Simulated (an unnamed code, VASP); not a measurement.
# CO2 in VASP and in the unnamed code

```xyz
12
Lattice="6.2960 0.0000 0.0000 0.0000 6.2960 0.0000 0.0000 0.0000 6.1462" Properties=species:S:1:pos:R:3 pbc="T T T"
C     0.0000    0.0000    0.0000
C     3.1480    0.0000    3.0731
C     3.1480    3.1480    0.0000
C     0.0000    3.1480    3.0731
O     0.7019    0.7019    0.6852
O     2.4461    5.5941    3.7583
O     3.8499    2.4461    5.4610
O     5.5941    3.8499    2.3879
O     5.5941    5.5941    5.4610
O     3.8499    0.7019    2.3879
O     2.4461    3.8499    0.6852
O     0.7019    2.4461    3.7583
```

Alike in both runs: task single point; functional PBE; k mesh 4 × 4 × 4; occupations gaussian, width 0.05 eV; no spin polarisation.

```csv
,VASP,unnamed code
version,VASP 6.6.1,unnamed code
potentials or method,"VASP PAW PBE potentials, release 64 (C, O)","scalar-relativistic, plane waves, PAW"
plane-wave cutoff (eV),520,520
valence electrons in the cell,64,64
```

```tsv
	VASP	unnamed code	unnamed code less VASP
gap on the k mesh at the Fermi level (eV)	6.32	6.33	+0.018
least direct gap on the mesh (eV)	6.32	6.33	+0.018
pressure (GPa)	-6.2	-7.0	-0.86
traceless stress, the component that is largest in VASP (GPa)	0.22	0.25	+0.032
rms of the force components (eV/Å)	1.306	1.538	+0.2327
```

Atom by atom the forces differ by 0.233 eV/Å (rms over components).

Noted on VASP's run: the standard files for N, O and F lose accuracy on very short bonds.

How long it took:

|  | VASP | unnamed code |
| --- | --- | --- |
| wall time | not given | 5.5 s |
| run on | 1 core | 2 threads |
| processor | Intel Xeon Platinum 8375C (Ice Lake) | Intel Xeon 6975P-C (Granite Rapids) |
| launch command | `mpirun -np 1 vasp_std > vasp.out` | `dft run input.yaml --threads 2 --pin off --max-ram 4096MiB --backend cpu --events-out ev --progress --plain --runs-dir out` |

Each run was timed once on a host shared with other jobs, which can slow it. A time includes anything else that the run computed. The unnamed code was a development build.
